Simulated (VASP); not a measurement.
# Sr (Fd-3m) in VASP: further runs

The runs below take Sr through electric field gradients, with PBE.

All numbers are computed with VASP 6.6.1; they aren't measurements. Logs are shortened: lines on timing, memory, paths and dates and some standing lists are left out, and cuts for length are marked.

### 1 The cell of the first run

The structure is cubic, space group Fd-3m (No. 227). The conventional cell has a = 9.618 Å, b = 9.618 Å, c = 9.618 Å, α = 90.00°, β = 90.00°, γ = 90.00°. Within 5.5 Å of Sr (site symmetry -43m) lie 4 Sr at 4.16 Å.

### 2 Electric field gradients, PBE

INCAR reads:

```
PREC     = Accurate       # precision mode
ENCUT    = 520            # plane-wave cutoff, eV
EDIFF    = 1E-8           # SCF threshold, eV
ISMEAR   = -1             # smearing method
SIGMA    = 0.08           # smearing width, eV
LREAL    = False          # projectors in reciprocal space
LASPH    = True           # aspherical terms in the spheres
NELM     = 100            # most SCF steps
ALGO     = Normal         # electronic algorithm
ISIF     = 2              # what is computed and relaxed
LWAVE    = False          # write WAVECAR
LCHARG   = False          # write CHGCAR
GGA      = PE             # functional
LEFG     = True         
NBANDS   = 17             # bands
```

KPOINTS reads:

```
regular mesh
0
Gamma
  3 3 3
```

POSCAR reads:

```
Sr
1.0
    0.0000000000      4.8091227721      4.8091227721
    4.8091227721      0.0000000000      4.8091227721
    4.8091227721      4.8091227721      0.0000000000
Sr
2
Direct
    0.0000000000      0.0000000000      0.0000000000
    0.2500000000      0.2500000000      0.2500000000
```

Potentials or basis: VASP PAW PBE potentials, release 64 (Sr_sv).

Started as:

```
> cat potpaw_PBE.64/Sr_sv/POTCAR > POTCAR
> mpirun -np 1 vasp_std > vasp.out
```

OUTCAR:

```text
PREC = Accurate
   ENCUT = 520
   EDIFF = 1E-8
   ISMEAR = -1
   LREAL = False
   LASPH = True
   NELM = 100
   ISIF = 2
   GGA = PE

 ion  position               nearest neighbor table
   1  0.000  0.000  0.000-   2 4.16   2 4.16   2 4.16   2 4.16
   2  0.250  0.250  0.250-   1 4.16   1 4.16   1 4.16   1 4.16

  LATTYP: Found a face centered cubic cell.
 ALAT       =     9.6182455442

  Lattice vectors:

 A1 = (   0.0000000000,   4.8091227721,   4.8091227721)
 A2 = (   4.8091227721,   0.0000000000,   4.8091227721)
 A3 = (   4.8091227721,   4.8091227721,   0.0000000000)

Analysis of symmetry for initial positions (statically):
=====================================================================
 Subroutine PRICEL returns:
 Original cell was already a primitive cell.

 Routine SETGRP: Setting up the symmetry group for a
 face centered cubic supercell.

 Subroutine GETGRP returns: Found 48 space group operations
 (whereof 24 operations were pure point group operations)
 out of a pool of 48 trial point group operations.

The static configuration has the point symmetry T_d .
 The point group associated with its full space group is O_h .

Analysis of symmetry for dynamics (positions and initial velocities):
=====================================================================
 Subroutine PRICEL returns:
 Original cell was already a primitive cell.

 Routine SETGRP: Setting up the symmetry group for a
 face centered cubic supercell.

 Subroutine GETGRP returns: Found 48 space group operations
 (whereof 24 operations were pure point group operations)
 out of a pool of 48 trial point group operations.

The dynamic configuration has the point symmetry T_d .
 The point group associated with its full space group is O_h .

 Subroutine INISYM returns: Found 48 space group operations
 (whereof 24 operations are pure point group operations),
 and found     1 'primitive' translations

----------------------------------------------------------------------------------------

                                     Primitive cell

  volume of cell :     222.4475

  direct lattice vectors                    reciprocal lattice vectors
     0.000000000  4.809122772  4.809122772    -0.103969065  0.103969065  0.103969065
     4.809122772  0.000000000  4.809122772     0.103969065 -0.103969065  0.103969065
     4.809122772  4.809122772  0.000000000     0.103969065  0.103969065 -0.103969065

  length of vectors
     6.801126647  6.801126647  6.801126647     0.180079704  0.180079704  0.180079704

  position of ions in fractional coordinates (direct lattice)
     0.000000000  0.000000000  0.000000000
     0.250000000  0.250000000  0.250000000

  ion indices of the primitive-cell ions
   primitive index   ion index
                 1           1
                 2           2

----------------------------------------------------------------------------------------

 KPOINTS: regular mesh

Automatic generation of k-mesh.
 Grid dimensions read from file:
 generate k-points for:    3    3    3

 Generating k-lattice:

  Cartesian coordinates                     Fractional coordinates (reciprocal lattice)
    -0.034656355  0.034656355  0.034656355     0.333333333  0.000000000  0.000000000
     0.034656355 -0.034656355  0.034656355     0.000000000  0.333333333  0.000000000
     0.034656355  0.034656355 -0.034656355     0.000000000  0.000000000  0.333333333

  Length of vectors
     0.060026568  0.060026568  0.060026568

  Shift w.r.t. Gamma in fractional coordinates (k-lattice)
     0.000000000  0.000000000  0.000000000

 Subroutine IBZKPT returns following result:
 ===========================================

 Found      4 irreducible k-points:

 Following reciprocal coordinates:
            Coordinates               Weight
  0.000000  0.000000  0.000000      1.000000
  0.333333  0.000000  0.000000      8.000000
  0.333333  0.333333  0.000000      6.000000
 -0.333333  0.333333  0.000000     12.000000
   k-points           NKPTS =      4   k-points in BZ     NKDIM =      4   number of bands    NBANDS=     17
   number of dos      NEDOS =    301   number of ions     NIONS =      2
   total plane-waves  NPLWV = 157464
   dimension x,y,z NGX =    54 NGY =   54 NGZ =   54
   dimension x,y,z NGXF=   108 NGYF=  108 NGZF=  108
   ions per type =               2
   NGX,Y,Z   is equivalent  to a cutoff of  13.20, 13.20, 13.20 a.u.
   NGXF,Y,Z  is equivalent  to a cutoff of  26.40, 26.40, 26.40 a.u.
 SYSTEM =  unknown system
   PREC   = accura    normal or accurate (medium, high low for compatibility)
   ISTART =      0    job   : 0-new  1-cont  2-samecut
   ICHARG =      2    charge: 1-file 2-atom 10-const
   ISPIN  =      1    spin polarized calculation?
   LNONCOLLINEAR =      F non collinear calculations
   LSORBIT =      F    spin-orbit coupling
   LASPH  =      T    aspherical Exc in radial PAW
   ENCUT  =  520.0 eV  38.22 Ry    6.18 a.u.  12.65 12.65 12.65*2*pi/ulx,y,z
   NELM   =    100;   NELMIN=  2; NELMDL= -5     # of ELM steps
   EDIFF  = 0.1E-07   stopping-criterion for ELM
   LREAL  =      F    real-space projection
   EDIFFG = 0.1E-06   stopping-criterion for IOM
   NSW    =      0    number of steps for IOM
   IBRION =     -1    ionic relax: 0-MD 1-quasi-New 2-CG
   NFREE  =      0    steps in history (QN), initial steepest desc. (CG)
   ISIF   =      2    stress and relaxation
   ISYM   =      2    0-nonsym 1-usesym 2-fastsym
   POTIM  = 0.5000    time-step for ionic-motion
   TEBEG  =    0.0;   TEEND  =   0.0 temperature during run
   PSTRESS=    0.0 pullay stress
   NELECT =      20.0000    total number of electrons
   NUPDOWN=      -1.0000    fix difference up-down
   EMIN   =  10.00;   EMAX   =-10.00  energy-range for DOS
   EFERMI =   0.00;   METHOD = LEGACY
   ISMEAR =    -1;   SIGMA  =   0.08  broadening in eV -4-tet -1-fermi 0-gaus
   EFERMI_NEDOS =   21; number of points for ismear=-14 and -15
   IALGO  =     38    algorithm
   IMIX   =      4    mixing-type and parameters
     AMIX     =   0.40;   BMIX     =  1.00
     AMIX_MAG =   1.60;   BMIX_MAG =  1.00
  volume/ion in A,a.u.               =     111.22       750.58
  Fermi-wavevector in a.u.,A,eV,Ry     =   0.733402  1.385929  7.318288  0.537879
  Thomas-Fermi vector in A             =   1.826102
   LORBIT       =      0    0 simple, 1 ext, 2 COOP (PROOUT), +10 PAW based schemes
   GGA     = PE    functional components
   LHFCALC =     F    Hartree Fock is set to
   AEXX    =    0.0000 exact exchange contribution
   IVDW    =     0    specifies the selected vdW correction
   LEPSILON=     F    determine dielectric tensor
   LRPA    =     F    only Hartree local field effects (RPA)
 non-spin polarized calculation
  energy-cutoff  :      520.00
  volume of cell :      222.45
 maximum number of plane-waves:      6014
 NGX is ok and might be reduce to    50
   NGX = 25   NGY = 25   NGZ = 25

 number of electron      20.0000000 magnetization

 Free energy of the ion-electron system (eV)
  ---------------------------------------------------
  ext. energy  EPLUGINS =         0.00000000
  ---------------------------------------------------
  free energy    TOTEN  =        -1.38353932 eV

  energy without entropy =       -1.29248538  energy(sigma->0) =       -1.33801235

 E-fermi :  -0.4261     XC(G=0):  -5.2902

 val. band max:       -0.4785181136   @ k =   0.3333   0.3333   0.0000
 cond. band min:      -0.3772983469   @ k =  -0.3333   0.3333   0.0000
 fundamental gap:      0.1012197667
 Fermi energy:        -0.4260910170

 k-point     1 :       0.0000    0.0000    0.0000
  band No.  band energies     occupation
      1     -37.9675      2.00000
      2     -37.9550      2.00000
      3     -19.9423      2.00000
      4     -19.9423      2.00000
      5     -19.9423      2.00000
      6     -19.8755      2.00000
      7     -19.8755      2.00000
      8     -19.8755      2.00000
      9      -2.9651      2.00000
     10       0.3336      0.00015
     11       0.3336      0.00015
     12       0.3336      0.00015
     13       0.5668      0.00001
     14       0.5668      0.00001
     15       1.0645      0.00000
     16       1.0645      0.00000
     17       1.0645      0.00000

 k-point     2 :       0.3333    0.0000    0.0000
  band No.  band energies     occupation
      1     -37.9654      2.00000
      2     -37.9572      2.00000
      3     -19.9469      2.00000
      4     -19.9469      2.00000
      5     -19.9391      2.00000
      6     -19.8794      2.00000
      7     -19.8710      2.00000
      8     -19.8710      2.00000
      9      -2.4372      2.00000
     10      -0.5645      1.69892
     11       0.3631      0.00010
     12       0.3631      0.00010
     13       0.4397      0.00004
     14       0.5748      0.00001
     15       0.5748      0.00001
     16       1.2418      0.00000
     17       1.2418      0.00000

 k-point     3 :       0.3333    0.3333    0.0000
  band No.  band energies     occupation
      1     -37.9644      2.00000
      2     -37.9582      2.00000
      3     -19.9516      2.00000
      4     -19.9516      2.00000
      5     -19.9260      2.00000
      6     -19.8926      2.00000
      7     -19.8663      2.00000
      8     -19.8663      2.00000
      9      -2.2223      2.00000
     10      -0.4785      1.31643
     11       0.0284      0.00679
     12       0.1527      0.00144
     13       0.4165      0.00005
     14       0.4165      0.00005
     15       1.0497      0.00000
     16       1.0823      0.00000
     17       1.0823      0.00000

 k-point     4 :      -0.3333    0.3333    0.0000
  band No.  band energies     occupation
      1     -37.9628      2.00000
      2     -37.9597      2.00000
      3     -19.9552      2.00000
      4     -19.9513      2.00000
      5     -19.9214      2.00000
      6     -19.8972      2.00000
      7     -19.8666      2.00000
      8     -19.8630      2.00000
      9      -1.7284      2.00000
     10      -1.0203      1.99881
     11      -0.3773      0.70416
     12       0.1353      0.00179
     13       0.5119      0.00002
     14       0.5736      0.00001
     15       0.6010      0.00001
     16       1.3588      0.00000
     17       1.6276      0.00000

------------------------ aborting loop because EDIFF is reached ----------------------------------------

  FORCE on cell =-STRESS in cart. coord.  units (eV):
  Direction    XX          YY          ZZ          XY          YZ          ZX
  --------------------------------------------------------------------------------------
  -------------------------------------------------------------------------------------
  Total        0.1067357      0.1067357      0.1067357      0.0000000     -0.0000000      0.0000000
  in kB        0.7687632      0.7687632      0.7687632      0.0000000     -0.0000000      0.0000000
  external PRESSURE =       0.7687632 kB  Pullay stress =       0.0000000 kB

 VOLUME and BASIS-vectors are now :
 -----------------------------------------------------------------------------
  energy-cutoff  :      520.00
  volume of cell :      222.45
      direct lattice vectors                 reciprocal lattice vectors
     0.000000000  4.809122772  4.809122772    -0.103969065  0.103969065  0.103969065
     4.809122772  0.000000000  4.809122772     0.103969065 -0.103969065  0.103969065
     4.809122772  4.809122772  0.000000000     0.103969065  0.103969065 -0.103969065

 POSITION                                       TOTAL-FORCE (eV/Angst)
 -----------------------------------------------------------------------------------
      0.00000      0.00000      0.00000        -0.000000     -0.000000      0.000000
      2.40456      2.40456      2.40456         0.000000      0.000000     -0.000000
 -----------------------------------------------------------------------------------
    total drift:                                0.000000      0.000000     -0.000000

  FREE ENERGIE OF THE ION-ELECTRON SYSTEM (eV)
  ---------------------------------------------------
  free  energy   TOTEN  =        -1.3835393246 eV

  energy  without entropy=       -1.2924853810  energy(sigma->0) =       -1.33801235

 Electric field gradients (V/A^2)
---------------------------------------------------------------------
 ion       V_xx      V_yy      V_zz      V_xy      V_xz      V_yz
---------------------------------------------------------------------
   1      -0.000    -0.000    -0.000     0.000     0.000     0.000
   2      -0.000    -0.000    -0.000     0.000     0.000     0.000
---------------------------------------------------------------------

 Electric field gradients after diagonalization (V/A^2)
 (convention: |V_zz| > |V_xx| > |V_yy|)
----------------------------------------------------------------------
 ion       V_xx      V_yy      V_zz     asymmetry (V_yy - V_xx)/ V_zz
----------------------------------------------------------------------
   1      -0.000    -0.000     0.000       0.000
   2      -0.000    -0.000     0.000       0.000
----------------------------------------------------------------------

           NMR quadrupolar parameters

 Cq : quadrupolar parameter    Cq=e*Q*V_zz/h
 eta: asymmetry parameters     (V_yy - V_xx)/ V_zz
 Q  : nuclear electric quadrupole moment in mb (millibarn)
----------------------------------------------------------------------
 ion       Cq(MHz)       eta       Q (mb)
----------------------------------------------------------------------
   1       0.000       0.000       1.000
   2       0.000       0.000       1.000
----------------------------------------------------------------------
```

Wall time 24 s (1 thread of Intel Xeon Platinum 8488C (Sapphire Rapids), shared host); peak memory 0.37 GiB.

What came out:

```
Free energy            : -1.3835 eV
Pressure               : 0.1 GPa
Band gap on the k mesh : zero (band 10 reaches 0.33 eV, above the bottom of band 11 at -0.38 eV)
```

Levels at points of the mesh, in eV from the Fermi level:
| k point | band 8 | band 9 | band 10 | band 11 | band 12 | band 13 |
| --- | --- | --- | --- | --- | --- | --- |
| (0.00, 0.00, 0.00) | -19.45 | -2.54 | 0.76 | 0.76 | 0.76 | 0.99 |

Caveat: the k points lie up to 0.38 Å⁻¹ apart; without QUAD_EFG the Cq values of the log hold for a quadrupole moment of 1 mb, not for the nuclei.

(Continued in part 2 of 2.)
